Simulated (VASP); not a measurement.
# Cr (Im-3m) in VASP: further runs

Runs on Cr. Level: PBEsol. Tasks: single point.

Program: VASP 6.6.1. These are calculated values, not measurements. Logs are shortened: lines on timing, memory, paths and dates and some standing lists are left out, and cuts for length are marked.

## 1. The cell of the first run

It takes space group Im-3m (No. 229, cubic). Conventional cell: a = 2.817 Å, b = 2.817 Å, c = 2.817 Å, α = 90.00°, β = 90.00°, γ = 90.00°. Cr (site symmetry m-3m) has 14 Cr at 2.44 to 2.82 Å within 3.2 Å.

## 2. Single point, PBEsol, collinear spin, antiferromagnetic start

Contents of INCAR:

```
PREC = Accurate
ENCUT = 520
EDIFF = 1E-6
ISMEAR = -1
SIGMA = 0.05
LREAL = False
LASPH = True
NELM = 150
ALGO = Normal
ISIF = 2
LWAVE = False
LCHARG = False
ISPIN = 2
MAGMOM = 0.367 -0.367
LORBIT = 11
LMAXMIX = 4
GGA = PS
NBANDS = 23
```

Contents of KPOINTS:

```
regular mesh
0
Gamma
  18 18 18
```

Contents of POSCAR:

```
Cr
1.0
    2.8165118265      0.0000000000      0.0000000000
    0.0000000000      2.8165118265      0.0000000000
    0.0000000000      0.0000000000      2.8165118265
Cr
2
Direct
    0.0000000000      0.0000000000      0.0000000000
    0.5000000000      0.5000000000      0.5000000000
```

Potentials or basis: VASP PAW PBE potentials, release 64 (Cr_pv).

Command:

```console
cat potpaw_PBE.64/Cr_pv/POTCAR > POTCAR
mpirun -np 1 vasp_std > vasp.out
```

OUTCAR:

```text
PREC = Accurate
   ENCUT = 520
   EDIFF = 1E-6
   ISMEAR = -1
   LREAL = False
   LASPH = True
   NELM = 150
   ISIF = 2
   ISPIN = 2
   LORBIT = 11
   GGA = PS

 ion  position               nearest neighbor table
   1  0.000  0.000  0.000-   2 2.44   2 2.44   2 2.44   2 2.44   2 2.44   2 2.44   2 2.44   2 2.44

   2  0.500  0.500  0.500-   1 2.44   1 2.44   1 2.44   1 2.44   1 2.44   1 2.44   1 2.44   1 2.44

  LATTYP: Found a simple cubic cell.
 ALAT       =     2.8165118265

  Lattice vectors:

 A1 = (   2.8165118265,   0.0000000000,   0.0000000000)
 A2 = (   0.0000000000,   2.8165118265,   0.0000000000)
 A3 = (   0.0000000000,   0.0000000000,   2.8165118265)

Analysis of symmetry for initial positions (statically):
=====================================================================
 Subroutine PRICEL returns following result:

  LATTYP: Found a body centered cubic cell.
 ALAT       =     2.8165118265

  Lattice vectors:

 A1 = (   1.4082559133,   1.4082559133,  -1.4082559132)
 A2 = (  -1.4082559133,   1.4082559132,   1.4082559132)
 A3 = (   1.4082559133,  -1.4082559132,   1.4082559133)

   2 primitive cells build up your supercell.

 Routine SETGRP: Setting up the symmetry group for a
 simple cubic supercell.

 Subroutine GETGRP returns: Found 48 space group operations
 (whereof 48 operations were pure point group operations)
 out of a pool of 48 trial point group operations.

The static configuration has the point symmetry O_h .

Analysis of symmetry for dynamics (positions and initial velocities):
=====================================================================
 Subroutine PRICEL returns following result:

  LATTYP: Found a body centered cubic cell.
 ALAT       =     2.8165118265

  Lattice vectors:

 A1 = (   1.4082559133,   1.4082559133,  -1.4082559132)
 A2 = (  -1.4082559133,   1.4082559132,   1.4082559132)
 A3 = (   1.4082559133,  -1.4082559132,   1.4082559133)

   2 primitive cells build up your supercell.

 Routine SETGRP: Setting up the symmetry group for a
 simple cubic supercell.

 Subroutine GETGRP returns: Found 48 space group operations
 (whereof 48 operations were pure point group operations)
 out of a pool of 48 trial point group operations.

The dynamic configuration has the point symmetry O_h .

Analysis of structural, dynamic, and magnetic symmetry:
=====================================================================
 Subroutine PRICEL returns following result:

  LATTYP: Found a body centered cubic cell.
 ALAT       =     2.8165118265

  Lattice vectors:

 A1 = (   1.4082559133,   1.4082559133,  -1.4082559132)
 A2 = (  -1.4082559133,   1.4082559132,   1.4082559132)
 A3 = (   1.4082559133,  -1.4082559132,   1.4082559133)

   2 primitive cells build up your supercell.

 Routine SETGRP: Setting up the symmetry group for a
 simple cubic supercell.

 Subroutine GETGRP returns: Found 48 space group operations
 (whereof 48 operations were pure point group operations)
 out of a pool of 48 trial point group operations.

The overall configuration has the point symmetry O_h .

 Subroutine INISYM returns: Found 48 space group operations
 (whereof 48 operations are pure point group operations),
 and found     2 'primitive' translations

----------------------------------------------------------------------------------------

                                     Primitive cell

  volume of cell :      11.1713

  direct lattice vectors                    reciprocal lattice vectors
     1.408255913  1.408255913 -1.408255913     0.355049104  0.355049104  0.000000000
    -1.408255913  1.408255913  1.408255913    -0.000000000  0.355049104  0.355049104
     1.408255913 -1.408255913  1.408255913     0.355049104  0.000000000  0.355049104

  length of vectors
     2.439170792  2.439170792  2.439170792     0.502115258  0.502115258  0.502115258

  position of ions in fractional coordinates (direct lattice)
     0.000000000  0.000000000  0.000000000

  ion indices of the primitive-cell ions
   primitive index   ion index
                 1           1

----------------------------------------------------------------------------------------

 KPOINTS: regular mesh

Automatic generation of k-mesh.
 Grid dimensions read from file:
 generate k-points for:   18   18   18

 Generating k-lattice:

  Cartesian coordinates                     Fractional coordinates (reciprocal lattice)
     0.019724950  0.000000000  0.000000000     0.055555556  0.000000000  0.000000000
     0.000000000  0.019724950  0.000000000     0.000000000  0.055555556  0.000000000
     0.000000000  0.000000000  0.019724950     0.000000000  0.000000000  0.055555556

  Length of vectors
     0.019724950  0.019724950  0.019724950

  Shift w.r.t. Gamma in fractional coordinates (k-lattice)
     0.000000000  0.000000000  0.000000000

 Subroutine IBZKPT returns following result:
 ===========================================

 Found    220 irreducible k-points:

 Following reciprocal coordinates:
            Coordinates               Weight
  0.000000  0.000000  0.000000      1.000000
  0.055556  0.000000  0.000000      6.000000
  0.111111  0.000000  0.000000      6.000000
  0.166667  0.000000  0.000000      6.000000
  0.222222  0.000000  0.000000      6.000000
  0.277778  0.000000  0.000000      6.000000
[... 16 lines left out ...]
  0.277778  0.111111  0.000000     24.000000
  0.333333  0.111111  0.000000     24.000000
 [... further k-points ...]
   k-points           NKPTS =    220   k-points in BZ     NKDIM =    220   number of bands    NBANDS=     23
   number of dos      NEDOS =    301   number of ions     NIONS =      2
   total plane-waves  NPLWV =  13824
   dimension x,y,z NGX =    24 NGY =   24 NGZ =   24
   dimension x,y,z NGXF=    48 NGYF=   48 NGZF=   48
   ions per type =               2
   NGX,Y,Z   is equivalent  to a cutoff of  14.17, 14.17, 14.17 a.u.
   NGXF,Y,Z  is equivalent  to a cutoff of  28.33, 28.33, 28.33 a.u.
 SYSTEM =  unknown system
   PREC   = accura    normal or accurate (medium, high low for compatibility)
   ISTART =      0    job   : 0-new  1-cont  2-samecut
   ICHARG =      2    charge: 1-file 2-atom 10-const
   ISPIN  =      2    spin polarized calculation?
   LNONCOLLINEAR =      F non collinear calculations
   LSORBIT =      F    spin-orbit coupling
   LASPH  =      T    aspherical Exc in radial PAW
   ENCUT  =  520.0 eV  38.22 Ry    6.18 a.u.   5.24  5.24  5.24*2*pi/ulx,y,z
   NELM   =    150;   NELMIN=  2; NELMDL= -5     # of ELM steps
   EDIFF  = 0.1E-05   stopping-criterion for ELM
   LREAL  =      F    real-space projection
   EDIFFG = 0.1E-04   stopping-criterion for IOM
   NSW    =      0    number of steps for IOM
   IBRION =     -1    ionic relax: 0-MD 1-quasi-New 2-CG
   NFREE  =      0    steps in history (QN), initial steepest desc. (CG)
   ISIF   =      2    stress and relaxation
   ISYM   =      2    0-nonsym 1-usesym 2-fastsym
   POTIM  = 0.5000    time-step for ionic-motion
   TEBEG  =    0.0;   TEEND  =   0.0 temperature during run
   PSTRESS=    0.0 pullay stress
   NELECT =      24.0000    total number of electrons
   NUPDOWN=      -1.0000    fix difference up-down
   EMIN   =  10.00;   EMAX   =-10.00  energy-range for DOS
   EFERMI =   0.00;   METHOD = LEGACY
   ISMEAR =    -1;   SIGMA  =   0.05  broadening in eV -4-tet -1-fermi 0-gaus
   EFERMI_NEDOS =   21; number of points for ismear=-14 and -15
   IALGO  =     38    algorithm
   IMIX   =      4    mixing-type and parameters
     AMIX     =   0.40;   BMIX     =  1.00
     AMIX_MAG =   1.60;   BMIX_MAG =  1.00
  volume/ion in A,a.u.               =      11.17        75.39
  Fermi-wavevector in a.u.,A,eV,Ry     =   1.676616  3.168345 38.246548  2.811042
  Thomas-Fermi vector in A             =   2.761027
   LORBIT       =     11    0 simple, 1 ext, 2 COOP (PROOUT), +10 PAW based schemes
   GGA     = PS    functional components
   LHFCALC =     F    Hartree Fock is set to
   AEXX    =    0.0000 exact exchange contribution
   IVDW    =     0    specifies the selected vdW correction
   LEPSILON=     F    determine dielectric tensor
   LRPA    =     F    only Hartree local field effects (RPA)
 spin polarized calculation
  energy-cutoff  :      520.00
  volume of cell :       22.34
 maximum number of plane-waves:       624
 NGX is ok and might be reduce to    24

 number of electron      24.0000015 magnetization      -0.0000000

 number of electron      24.0000015 magnetization       0.0000000

 Free energy of the ion-electron system (eV)
  ---------------------------------------------------
  ext. energy  EPLUGINS =         0.00000000
  ---------------------------------------------------
  free energy    TOTEN  =       -20.48999837 eV

  energy without entropy =      -20.47844447  energy(sigma->0) =      -20.48422142

 E-fermi :  11.3181     XC(G=0): -14.0305

 val. band max:       11.3030713760   @ k =   0.2778   0.0000   0.0000
 cond. band min:      11.3209073004   @ k =   0.1667   0.1667   0.1111
 fundamental gap:      0.0178359244
 Fermi energy:        11.3181152599

 spin component 1

 k-point     1 :       0.0000    0.0000    0.0000
  band No.  band energies     occupation
      1     -31.9368      1.00000
      2     -31.9368      1.00000
      3     -31.9368      1.00000
      4     -31.2106      1.00000
      5     -31.2106      1.00000
      6     -31.2106      1.00000
[... 613 lines left out ...]
     22      26.9092      0.00000
     23      29.7240      0.00000

 [... further k-points ...]

 spin component 2

 k-point     1 :       0.0000    0.0000    0.0000
  band No.  band energies     occupation
      1     -31.9368      1.00000
      2     -31.9368      1.00000
      3     -31.9368      1.00000
      4     -31.2106      1.00000
      5     -31.2106      1.00000
      6     -31.2106      1.00000
[... 613 lines left out ...]
     22      26.9092      0.00000
     23      29.7149      0.00000

 [... further k-points ...]

------------------------ aborting loop because EDIFF is reached ----------------------------------------

  FORCE on cell =-STRESS in cart. coord.  units (eV):
  Direction    XX          YY          ZZ          XY          YZ          ZX
  --------------------------------------------------------------------------------------
  -------------------------------------------------------------------------------------
  Total       -0.1424030     -0.1424030     -0.1424030      0.0000000      0.0000000      0.0000000
  in kB      -10.2116279    -10.2116279    -10.2116279      0.0000000      0.0000000      0.0000000
  external PRESSURE =     -10.2116279 kB  Pullay stress =       0.0000000 kB

 VOLUME and BASIS-vectors are now :
 -----------------------------------------------------------------------------
  energy-cutoff  :      520.00
  volume of cell :       22.34
      direct lattice vectors                 reciprocal lattice vectors
     2.816511827  0.000000000  0.000000000     0.355049104  0.000000000  0.000000000
     0.000000000  2.816511827  0.000000000     0.000000000  0.355049104  0.000000000
     0.000000000  0.000000000  2.816511827     0.000000000  0.000000000  0.355049104

 POSITION                                       TOTAL-FORCE (eV/Angst)
 -----------------------------------------------------------------------------------
      0.00000      0.00000      0.00000         0.000000      0.000000      0.000000
      1.40826      1.40826      1.40826        -0.000000     -0.000000     -0.000000
 -----------------------------------------------------------------------------------
    total drift:                                0.000000      0.000000     -0.000000

  FREE ENERGIE OF THE ION-ELECTRON SYSTEM (eV)
  ---------------------------------------------------
  free  energy   TOTEN  =       -20.4899983695 eV

  energy  without entropy=      -20.4784444661  energy(sigma->0) =      -20.48422142

 total charge

# of ion       s       p       d       tot
------------------------------------------
    1        0.443   6.430   4.257  11.130
    2        0.443   6.430   4.257  11.130
--------------------------------------------------
tot          0.885  12.861   8.513  22.259

 magnetization (x)

# of ion       s       p       d       tot
------------------------------------------
    1        0.002   0.001   0.180   0.183
    2       -0.002  -0.001  -0.180  -0.183
--------------------------------------------------
tot          0.000   0.000   0.000   0.000
```

Run time: 69 s. Hardware: 1 thread of Intel Xeon 6975P-C (Granite Rapids), shared host; peak memory 0.26 GiB.

Results:

* Free energy: -20.4900 eV
* Pressure: -1.0 GPa
* Band gap on the k mesh: zero (filled and empty bands overlap)
* Net moment: 0.00 μB per cell
* Site moments: Cr +0.18, -0.18 μB
* Valence electrons inside the program's atomic spheres: Cr 11.13

Caveat: the PAW data sets were made with another functional, which shifts forces and pressure a little.

## 3. Single point, PBEsol

This run uses another cell than the first one: it holds 1 atom, not 2.

Contents of INCAR:

```
SYSTEM = Cr
PREC     = Accurate       ! precision mode
ENCUT    = 520            ! plane-wave cutoff, eV
EDIFF    = 1E-6           ! SCF threshold, eV
ISMEAR   = -1             ! smearing method
SIGMA    = 0.1            ! smearing width, eV
LREAL    = .FALSE.        ! projectors in reciprocal space
LASPH    = .TRUE.         ! aspherical terms in the spheres
NELM     = 100            ! most SCF steps
ALGO     = Normal         ! electronic algorithm
ISIF     = 2              ! what is computed and relaxed
LWAVE    = .FALSE.        ! write WAVECAR
LCHARG   = .FALSE.        ! write CHGCAR
GGA      = PS             ! functional
NBANDS   = 12             ! bands
```

Contents of KPOINTS:

```
regular mesh
0
G
  15 15 15
  0 0 0
```

Contents of POSCAR:

```
Cr
1.0
   -1.4074230060      1.4074230060      1.4074230060
    1.4074230060     -1.4074230060      1.4074230060
    1.4074230060      1.4074230060     -1.4074230060
Cr
1
Direct
    0.0000000000      0.0000000000      0.0000000000
```

Potentials or basis: VASP PAW PBE potentials, release 64 (Cr_pv).

Command:

```console
cat potpaw_PBE.64/Cr_pv/POTCAR > POTCAR
mpirun -np 1 vasp_std > vasp.out
```

Wall time 6.4 s (1 thread of Intel Xeon 6975P-C (Granite Rapids), shared host); peak memory 0.12 GiB.

Results (log left out):

| Quantity | Value |
| --- | --- |
| Free energy | -10.2511 eV |
| Pressure | -0.6 GPa |
| Band gap on the k mesh | zero (band 6 reaches 13.80 eV, above the bottom of band 7 at 10.39 eV) |

Levels at points of the mesh, in eV from the Fermi level:
```csv
k point,band 4,band 5,band 6,band 7,band 8,band 9
"(0.00, 0.00, 0.00)",-8.01,-0.95,-0.95,-0.95,1.17,1.17
```

Caveat: the PAW data sets were made with another functional, which shifts forces and pressure a little; the run has no spin polarisation. Spin polarisation is off, so any magnetic state and its effect on volume and gap are missing.

## 4. Single point, PBEsol

This run uses another cell than the first one: it holds 1 atom, not 2.

INCAR, as its differences from that of step 3:

```diff
@@ -12,4 +12,6 @@
 LWAVE    = .FALSE.        ! write WAVECAR
-LCHARG   = .FALSE.        ! write CHGCAR
+LCHARG   = .TRUE.         ! write CHGCAR
 GGA      = PS             ! functional
+LELF     = .TRUE.         ! ELF
+LVHAR    = .TRUE.       
 NBANDS   = 12             ! bands
```

Contents of KPOINTS:

```
Automatic mesh
0
G
  26 26 26
  0 0 0
```

POSCAR is that of step 3.

Command:

```console
cat potpaw_PBE.64/Cr_pv/POTCAR > POTCAR
mpirun -np 1 vasp_std > vasp.out
```

Run time: 24 s. Hardware: 1 thread of Intel Xeon 6975P-C (Granite Rapids), shared host; peak memory 0.17 GiB.

Results (log left out):

```
Free energy            : -10.2537 eV
Pressure               : -0.6 GPa
Band gap on the k mesh : zero (band 6 reaches 13.93 eV, above the bottom of band 7 at 10.38 eV)
```

Levels at points of the mesh, in eV from the Fermi level:
| k point | band 2 | band 3 | band 4 | band 5 | band 6 | band 7 | band 8 | band 9 | band 10 | band 11 |
| --- | --- | --- | --- | --- | --- | --- | --- | --- | --- | --- |
| (0.00, 0.00, 0.00) | -42.52 | -42.52 | -8.01 | -0.95 | -0.95 | -0.95 | 1.17 | 1.17 | 7.12 | 22.56 |
| (0.50, 0.00, 0.00) | -42.85 | -42.53 | -4.63 | -2.58 | 1.19 | 1.20 | 1.54 | 3.02 | 7.11 | 10.35 |
| (0.50, 0.50, 0.50) | -43.23 | -43.23 | -4.56 | -4.56 | 2.60 | 2.60 | 2.60 | 7.11 | 10.90 | 10.90 |

Caveat: the PAW data sets were made with another functional, which shifts forces and pressure a little; the run has no spin polarisation. Spin polarisation is off, so any magnetic state and its effect on volume and gap are missing.

## 5. Overview

```csv
spin,cell,k mesh,smearing,gap on the mesh (eV),pressure (GPa)
"collinear, antiferromagnetic start","a = 2.817 Å, 2 atoms",18 × 18 × 18,fermi-dirac 0.05 eV,none,-1.0
off,"a = 2.438 Å, angles 109.5°, 1 atom",15 × 15 × 15,fermi-dirac 0.1 eV,none,-0.6
off,"a = 2.438 Å, angles 109.5°, 1 atom",26 × 26 × 26,fermi-dirac 0.1 eV,none,-0.6
```

Alike in all rows: task single point; level PBEsol; potentials or basis VASP PAW PBE potentials, release 64 (Cr_pv); cutoff (eV) 520.

Caveats: the PAW data sets were made with another functional, which shifts forces and pressure a little.

Absolute energies hang on the potentials; compare differences alone.
